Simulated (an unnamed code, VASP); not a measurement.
## O: VASP beside the unnamed code

The input INCAR:

```
SYSTEM = O
PREC = Accurate
ENCUT = 520
EDIFF = 1E-8
ISMEAR = -1
SIGMA = 0.03
LREAL = .FALSE.
LASPH = .TRUE.
NELM = 100
ALGO = Normal
ISIF = 2
LWAVE = .FALSE.
LCHARG = .FALSE.
GGA = PS
LEFG = .TRUE.
NBANDS = 20
```

KPOINTS

```
Automatic mesh
0
G
  13 13 5
  0 0 0
```

The input POSCAR:

```
O
1.0
    2.5353895460      0.0000000000      0.0000000000
   -1.2676947730      2.1957117553      0.0000000000
    0.0000000000      0.0000000000      6.5750000000
O
4
Direct
    0.3333333333      0.6666666667      0.1610000000
    0.6666666667      0.3333333333      0.6610000000
    0.3333333333      0.6666666667      0.3390000000
    0.6666666667      0.3333333333      0.8390000000
```

Input for the unnamed code:

```yaml
crystal:
  lattice:
    - [2.535389546, 0.0, 0.0]
    - [-1.267694773, 2.1957117553, 0.0]
    - [0.0, 0.0, 6.575]
  atoms:
    - { symbol: O, position: [0.3333333333, 0.6666666667, 0.161] }
    - { symbol: O, position: [0.6666666667, 0.3333333333, 0.661] }
    - { symbol: O, position: [0.3333333333, 0.6666666667, 0.339] }
    - { symbol: O, position: [0.6666666667, 0.3333333333, 0.839] }
kpoints:
  mp_grid: { grid: [13, 13, 5] }
scf:
  occupations: { method: fermi_dirac, width: 0.03 }
hamiltonian:
  xc: pbesol
  pseudopotentials: { kind: all_electron, datasets: crystal }
output:
  forces: true
  stress: true
  eigenvalues: true
  efg: { contact_densities: true }
```

Change from the starting cell: equal xx and yy strain of -1 %, crystal datasets.

Alike in both runs: task electric field gradients; functional PBEsol; k mesh 13 × 13 × 5; occupations fermi-dirac, width 0.03 eV; no spin polarisation.

```csv
,VASP,unnamed code
version,VASP 6.6.1,unnamed code
potentials or method,"VASP PAW PBE potentials, release 64 (O), cutoff 520 eV","all-electron PAW with datasets made for the crystal, scalar-relativistic"
```

|  | VASP | unnamed code | unnamed code less VASP |
| --- | --- | --- | --- |
| pressure (GPa) | 18.1 | 12.3 | -5.75 |
| traceless stress, the component that is largest in VASP (GPa) | 45.26 | 32.75 | -12.509 |
| rms of the force components (eV/Å) | 2.648 | 1.576 | -1.0722 |
| size of Vzz on the site where it differs most (V/Å²) | 110.8 | 104.2 | -6.54 |

VASP's potentials were made for PBE, not for PBEsol. Atom by atom the forces differ by 1.072 eV/Å (rms over components). The unnamed code ran all-electron here, and VASP with PAW potentials.

Noted on VASP's run: the standard files for N, O and F lose accuracy on very short bonds; spin is off for a triplet molecule.

Run times:

|  | VASP | unnamed code |
| --- | --- | --- |
| wall time | not given | 5.4 s |
| run on | 1 core | 1 thread |
| processor | Intel Xeon 8259CL | AMD EPYC 9R45 (Zen 5) |
| launch command | `mpirun -np 1 vasp_std > vasp.out` | `dft run input.yaml --threads 1 --pin off --max-ram 4096MiB --backend cpu --events-out ev --progress --plain --runs-dir out` |

Each run was timed once on a host shared with other jobs, which can slow it. A time includes anything else that the run computed. The unnamed code was a development build.
